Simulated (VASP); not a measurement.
# Ho2O (P4/mmm) in VASP: a series of runs

Ho2O is run at these levels: PBE; tasks: single point.

All numbers are computed with VASP 6.6.1; they aren't measurements. Logs are shortened: lines on timing, memory, paths and dates and some standing lists are left out, and cuts for length are marked.

## (1) The cell of the first run

The structure is tetragonal, space group P4/mmm (No. 123). The conventional cell has a = 3.347 Å, b = 3.347 Å, c = 5.115 Å, α = 90.00°, β = 90.00°, γ = 90.00°. Within 3.1 Å of Ho (site symmetry 4/mmm) lie 4 O at 2.37 Å. Within 3.5 Å of Ho (site symmetry 4/mmm) lie 2 O at 2.56 Å and 12 Ho at 3.35 to 3.48 Å. Within 3.1 Å of O (site symmetry 4/mmm) lie 6 Ho at 2.37 to 2.56 Å.

The cell was generated, and may not be a known phase.

## (2) Single point, PBE

File INCAR:

```
  PREC = Accurate
  ENCUT = 600
  EDIFF = 1E-6
  ISMEAR = 0
  SIGMA = 0.1
  LREAL = F
  LASPH = T
  NELM = 200
  ALGO = Normal
  ISIF = 2
  LWAVE = F
  LCHARG = T
  GGA = PE
  LELF = T
  LVHAR = T
  NBANDS = 19
  GGA_COMPAT = F
  LMAXMIX = 6
```

File KPOINTS:

```
regular mesh
0
Gamma
  6 6 4
```

File POSCAR:

```
Ho2O
1.0
    3.3471285482      0.0000000000      0.0000000000
    0.0000000000      3.3471285482      0.0000000000
    0.0000000000      0.0000000000      5.1146780556
Ho O
2 1
Direct
    0.5000000000      0.5000000000      0.0000000000
    0.0000000000      0.0000000000      0.5000000000
    0.0000000000      0.0000000000      0.0000000000
```

Potentials or basis: VASP PAW PBE potentials, release 64 (Ho_3, O), 4f in core.

Run with:

```bash
$ cat potpaw_PBE.64/Ho_3/POTCAR potpaw_PBE.64/O/POTCAR > POTCAR
$ mpirun -np 1 vasp_std > vasp.out
```

OUTCAR:

```text
PREC = Accurate
   ENCUT = 600
   EDIFF = 1E-6
   ISMEAR = 0
   LREAL = F
   LASPH = T
   NELM = 200
   ISIF = 2
   GGA = PE

 ion  position               nearest neighbor table
   1  0.500  0.500  0.000-   3 2.37   3 2.37   3 2.37   3 2.37   2 3.48   2 3.48   2 3.48   2 3.48
                             2 3.48   2 3.48   2 3.48   2 3.48
   2  0.000  0.000  0.500-   3 2.56   3 2.56   1 3.48   1 3.48   1 3.48   1 3.48   1 3.48   1 3.48
                             1 3.48   1 3.48
   3  0.000  0.000  0.000-   1 2.37   1 2.37   1 2.37   1 2.37   2 2.56   2 2.56

  LATTYP: Found a simple tetragonal cell.
 ALAT       =     3.3471285482
 C/A-ratio  =     1.5280793617

  Lattice vectors:

 A1 = (   3.3471285482,   0.0000000000,   0.0000000000)
 A2 = (   0.0000000000,   3.3471285482,   0.0000000000)
 A3 = (   0.0000000000,   0.0000000000,   5.1146780556)

Analysis of symmetry for initial positions (statically):
=====================================================================
 Subroutine PRICEL returns:
 Original cell was already a primitive cell.

 Routine SETGRP: Setting up the symmetry group for a
 simple tetragonal supercell.

 Subroutine GETGRP returns: Found 16 space group operations
 (whereof 16 operations were pure point group operations)
 out of a pool of 16 trial point group operations.

The static configuration has the point symmetry D_4h.

Analysis of symmetry for dynamics (positions and initial velocities):
=====================================================================
 Subroutine PRICEL returns:
 Original cell was already a primitive cell.

 Routine SETGRP: Setting up the symmetry group for a
 simple tetragonal supercell.

 Subroutine GETGRP returns: Found 16 space group operations
 (whereof 16 operations were pure point group operations)
 out of a pool of 16 trial point group operations.

The dynamic configuration has the point symmetry D_4h.

 Subroutine INISYM returns: Found 16 space group operations
 (whereof 16 operations are pure point group operations),
 and found     1 'primitive' translations

----------------------------------------------------------------------------------------

                                     Primitive cell

  volume of cell :      57.3011

  direct lattice vectors                    reciprocal lattice vectors
     3.347128548  0.000000000  0.000000000     0.298763548  0.000000000  0.000000000
     0.000000000  3.347128548  0.000000000     0.000000000  0.298763548  0.000000000
     0.000000000  0.000000000  5.114678056     0.000000000  0.000000000  0.195515727

  length of vectors
     3.347128548  3.347128548  5.114678056     0.298763548  0.298763548  0.195515727

  position of ions in fractional coordinates (direct lattice)
     0.500000000  0.500000000  0.000000000
     0.000000000  0.000000000  0.500000000
     0.000000000  0.000000000  0.000000000

  ion indices of the primitive-cell ions
   primitive index   ion index
                 1           1
                 2           2
                 3           3

----------------------------------------------------------------------------------------

 KPOINTS: regular mesh

Automatic generation of k-mesh.
 Grid dimensions read from file:
 generate k-points for:    6    6    4

 Generating k-lattice:

  Cartesian coordinates                     Fractional coordinates (reciprocal lattice)
     0.049793925  0.000000000  0.000000000     0.166666667  0.000000000  0.000000000
     0.000000000  0.049793925  0.000000000     0.000000000  0.166666667  0.000000000
     0.000000000  0.000000000  0.048878932     0.000000000  0.000000000  0.250000000

  Length of vectors
     0.049793925  0.049793925  0.048878932

  Shift w.r.t. Gamma in fractional coordinates (k-lattice)
     0.000000000  0.000000000  0.000000000

 Subroutine IBZKPT returns following result:
 ===========================================

 Found     30 irreducible k-points:

 Following reciprocal coordinates:
            Coordinates               Weight
  0.000000  0.000000  0.000000      1.000000
  0.166667  0.000000  0.000000      4.000000
  0.333333  0.000000  0.000000      4.000000
  0.500000  0.000000  0.000000      2.000000
  0.166667  0.166667  0.000000      4.000000
  0.333333  0.166667  0.000000      8.000000
[... 16 lines left out ...]
  0.333333  0.000000  0.500000      4.000000
  0.500000  0.000000  0.500000      2.000000
 [... further k-points ...]
   k-points           NKPTS =     30   k-points in BZ     NKDIM =     30   number of bands    NBANDS=     19
   number of dos      NEDOS =    301   number of ions     NIONS =      3
   total plane-waves  NPLWV =  32928
   dimension x,y,z NGX =    28 NGY =   28 NGZ =   42
   dimension x,y,z NGXF=    56 NGYF=   56 NGZF=   84
   ions per type =               2   1
   NGX,Y,Z   is equivalent  to a cutoff of  13.91, 13.91, 13.65 a.u.
   NGXF,Y,Z  is equivalent  to a cutoff of  27.81, 27.81, 27.30 a.u.
 SYSTEM =  unknown system
   PREC   = accura    normal or accurate (medium, high low for compatibility)
   ISTART =      0    job   : 0-new  1-cont  2-samecut
   ICHARG =      2    charge: 1-file 2-atom 10-const
   ISPIN  =      1    spin polarized calculation?
   LNONCOLLINEAR =      F non collinear calculations
   LSORBIT =      F    spin-orbit coupling
   LASPH  =      T    aspherical Exc in radial PAW
   ENCUT  =  600.0 eV  44.10 Ry    6.64 a.u.   6.69  6.69 10.22*2*pi/ulx,y,z
   NELM   =    200;   NELMIN=  2; NELMDL= -5     # of ELM steps
   EDIFF  = 0.1E-05   stopping-criterion for ELM
   LREAL  =      F    real-space projection
   EDIFFG = 0.1E-04   stopping-criterion for IOM
   NSW    =      0    number of steps for IOM
   IBRION =     -1    ionic relax: 0-MD 1-quasi-New 2-CG
   NFREE  =      0    steps in history (QN), initial steepest desc. (CG)
   ISIF   =      2    stress and relaxation
   ISYM   =      2    0-nonsym 1-usesym 2-fastsym
   POTIM  = 0.5000    time-step for ionic-motion
   TEBEG  =    0.0;   TEEND  =   0.0 temperature during run
   PSTRESS=    0.0 pullay stress
   NELECT =      24.0000    total number of electrons
   NUPDOWN=      -1.0000    fix difference up-down
   EMIN   =  10.00;   EMAX   =-10.00  energy-range for DOS
   EFERMI =   0.00;   METHOD = LEGACY
   ISMEAR =     0;   SIGMA  =   0.10  broadening in eV -4-tet -1-fermi 0-gaus
   EFERMI_NEDOS =   21; number of points for ismear=-14 and -15
   IALGO  =     38    algorithm
   IMIX   =      4    mixing-type and parameters
     AMIX     =   0.40;   BMIX     =  1.00
     AMIX_MAG =   1.60;   BMIX_MAG =  1.00
  volume/ion in A,a.u.               =      19.10       128.90
  Fermi-wavevector in a.u.,A,eV,Ry     =   1.224872  2.314673 20.412993  1.500313
  Thomas-Fermi vector in A             =   2.359931
   LORBIT       =      0    0 simple, 1 ext, 2 COOP (PROOUT), +10 PAW based schemes
   GGA     = PE    functional components
   LHFCALC =     F    Hartree Fock is set to
   AEXX    =    0.0000 exact exchange contribution
   IVDW    =     0    specifies the selected vdW correction
   LEPSILON=     F    determine dielectric tensor
   LRPA    =     F    only Hartree local field effects (RPA)
 non-spin polarized calculation
 Gauss-broadening in eV      SIGMA  =   0.10
  energy-cutoff  :      600.00
  volume of cell :       57.30
 maximum number of plane-waves:      1932
 NGX is ok and might be reduce to    28
   NGX = 13   NGY = 13   NGZ = 21

 number of electron      24.0000000 magnetization

 Free energy of the ion-electron system (eV)
  ---------------------------------------------------
  ext. energy  EPLUGINS =         0.00000000
  ---------------------------------------------------
  free energy    TOTEN  =       -19.45182258 eV

  energy without entropy =      -19.43631069  energy(sigma->0) =      -19.44406663

 E-fermi :   4.5618     XC(G=0): -10.8808

 val. band max:        4.5233723917   @ k =   0.5000   0.1667   0.0000
 cond. band min:       4.5670405501   @ k =   0.5000   0.1667   0.2500
 fundamental gap:      0.0436681584
 Fermi energy:         4.5617750262

 k-point     1 :       0.0000    0.0000    0.0000
  band No.  band energies     occupation
      1     -19.7542      2.00000
      2     -19.2799      2.00000
      3     -19.2799      2.00000
      4     -18.9649      2.00000
      5     -18.9345      2.00000
      6     -18.9345      2.00000
[... 11 lines left out ...]
     18       8.5582      0.00000
     19       9.1367      0.00000

 k-point     2 :       0.1667    0.0000    0.0000
  band No.  band energies     occupation
      1     -19.6878      2.00000
      2     -19.5656      2.00000
      3     -19.2447      2.00000
      4     -19.1103      2.00000
      5     -19.0021      2.00000
      6     -18.9314      2.00000
[... 11 lines left out ...]
     18       8.8920      0.00000
     19       9.1761      0.00000

 k-point     3 :       0.3333    0.0000    0.0000
  band No.  band energies     occupation
      1     -20.0702      2.00000
      2     -19.5150      2.00000
      3     -19.4091      2.00000
      4     -19.1678      2.00000
      5     -19.1161      2.00000
      6     -18.9309      2.00000
[... 11 lines left out ...]
     18       8.1889      0.00000
     19      10.2018      0.00000

 k-point     4 :       0.5000    0.0000    0.0000
  band No.  band energies     occupation
      1     -20.2932      2.00000
      2     -19.5476      2.00000
      3     -19.3134      2.00000
      4     -19.2882      2.00000
      5     -19.1237      2.00000
      6     -18.9359      2.00000
[... 407 lines left out ...]
     18       8.9882      0.00000
     19       9.3865      0.00000

 k-point    23 :       0.3333    0.0000    0.5000
  band No.  band energies     occupation
      1     -20.2732      2.00000
      2     -19.6214      2.00000
      3     -19.1525      2.00000
      4     -19.1506      2.00000
      5     -19.0909      2.00000
      6     -18.9477      2.00000
[... 11 lines left out ...]
     18       9.4423      0.00000
     19      10.5638      0.00000

 k-point    24 :       0.5000    0.0000    0.5000
  band No.  band energies     occupation
      1     -20.4850      2.00000
      2     -19.7351      2.00000
      3     -19.1328      2.00000
      4     -19.1233      2.00000
      5     -19.0879      2.00000
      6     -18.9349      2.00000
[... 11 lines left out ...]
     18       9.4394      0.00000
     19      10.7212      0.00000

 [... further k-points ...]

------------------------ aborting loop because EDIFF is reached ----------------------------------------

  FORCE on cell =-STRESS in cart. coord.  units (eV):
  Direction    XX          YY          ZZ          XY          YZ          ZX
  --------------------------------------------------------------------------------------
  -------------------------------------------------------------------------------------
  Total        0.4759333      0.4759333      0.2607379      0.0000000      0.0000000     -0.0000000
  in kB       13.3074119     13.3074119      7.2904059      0.0000000      0.0000000     -0.0000000
  external PRESSURE =      11.3017432 kB  Pullay stress =       0.0000000 kB

 VOLUME and BASIS-vectors are now :
 -----------------------------------------------------------------------------
  energy-cutoff  :      600.00
  volume of cell :       57.30
      direct lattice vectors                 reciprocal lattice vectors
     3.347128548  0.000000000  0.000000000     0.298763548  0.000000000  0.000000000
     0.000000000  3.347128548  0.000000000     0.000000000  0.298763548  0.000000000
     0.000000000  0.000000000  5.114678056     0.000000000  0.000000000  0.195515727

 POSITION                                       TOTAL-FORCE (eV/Angst)
 -----------------------------------------------------------------------------------
      1.67356      1.67356      0.00000         0.000000      0.000000      0.000000
      0.00000      0.00000      2.55734         0.000000      0.000000      0.000000
      0.00000      0.00000      0.00000         0.000000      0.000000      0.000000
 -----------------------------------------------------------------------------------
    total drift:                               -0.000000      0.000000     -0.000000

  FREE ENERGIE OF THE ION-ELECTRON SYSTEM (eV)
  ---------------------------------------------------
  free  energy   TOTEN  =       -19.4518225758 eV

  energy  without entropy=      -19.4363106850  energy(sigma->0) =      -19.44406663
```

It took 62 s on 1 thread of Intel Xeon 8259CL, shared host; peak memory 0.2 GiB.

Results:

* Free energy: -19.4518 eV
* Pressure: 1.1 GPa
* Band gap on the k mesh: zero (bands 12 and 13 overlap by 1.72 eV)

Levels at points of the mesh, in eV from the Fermi level:
```
           k point  band 9  band 10  band 11  band 12  band 13  band 14  band 15  band 16
(0.00, 0.00, 0.00)   -4.45    -4.29    -4.29    -1.39     1.26     2.03     2.03     2.04
(0.50, 0.00, 0.00)   -5.83    -5.24    -0.94    -0.61    -0.12     2.16     3.18     3.55
(0.50, 0.50, 0.00)   -4.65    -4.56    -2.20    -1.51    -1.51     3.78     4.53     4.53
(0.00, 0.00, 0.50)   -4.37    -4.37    -2.90    -0.58    -0.18    -0.06     3.41     3.52
(0.50, 0.00, 0.50)   -6.35    -5.91    -1.08    -0.73     1.07     2.16     3.98     4.07
(0.50, 0.50, 0.50)   -4.81    -4.81    -1.14     0.09     0.09     1.45     1.45     2.56
```

Caveat: spin-orbit coupling is left out, which moves the levels of the heavy elements; the 4f electrons are frozen in the core, so they carry no moment and show no levels; the run has no spin polarisation. With open d or f shells a metallic result of PBE can be an artefact of self-interaction; +U or a hybrid may open a gap.

## (3) Single point, PBE

This run uses another cell than the first one, of 30.54 Å³/atom.

File INCAR:

```
PREC = Accurate
ENCUT = 600
EDIFF = 1E-6
ISMEAR = 0
SIGMA = 0.2
LREAL = F
LASPH = T
NELM = 200
ALGO = Normal
ISIF = 2
LWAVE = F
LCHARG = F
GGA = PE
NBANDS = 19
GGA_COMPAT = F
LMAXMIX = 6
```

File KPOINTS:

```
Automatic mesh
0
Gamma
  7 7 3
```

File POSCAR:

```
Ho2O
1.0
    3.4872111075      0.0000000000      0.0000000000
    0.0000000000      3.4872111075      0.0000000000
    0.0000000000      0.0000000000      7.5338945140
Ho O
2 1
Direct
    0.0000000000      0.0000000000      0.7387020084
    0.0000000000      0.0000000000      0.2612979916
    0.0000000000      0.0000000000      0.0000000000
```

Potentials or basis: VASP PAW PBE potentials, release 64 (Ho_3, O), 4f in core.

Run with:

```bash
$ cat potpaw_PBE.64/Ho_3/POTCAR potpaw_PBE.64/O/POTCAR > POTCAR
$ mpirun -np 1 vasp_std > vasp.out
```

It took 71 s on 1 thread of Intel Xeon 8259CL, shared host; peak memory 0.22 GiB.

Results (log left out):

- Free energy: -17.2884 eV
- Pressure: 1.3 GPa
- Largest force: 0.433 eV/Å
- Band gap on the k mesh: zero (bands 12 and 13 overlap by 0.75 eV)

Forces on the atoms (eV/Å):
```
Ho   0.000  0.000 -0.433
Ho   0.000  0.000  0.433
O    0.000  0.000  0.000
```

Stress tensor (GPa, compression positive):
```
0.39 0.00 0.00
0.00 0.39 0.00
0.00 0.00 3.21
```

Levels at points of the mesh, in eV from the Fermi level:
| k point | band 8 | band 9 | band 10 | band 11 | band 12 | band 13 | band 14 | band 15 | band 16 | band 17 |
| --- | --- | --- | --- | --- | --- | --- | --- | --- | --- | --- |
| (0.00, 0.00, 0.00) | -4.51 | -3.80 | -3.55 | -3.55 | -2.35 | -0.23 | -0.17 | 0.23 | 4.36 | 4.38 |

Caveat: spin-orbit coupling is left out, which moves the levels of the heavy elements; the 4f electrons are frozen in the core, so they carry no moment and show no levels; the run has no spin polarisation.

[end of part 1 of 2]

The gap in the log of VASP goes by the Fermi energy; the results here count the filled bands.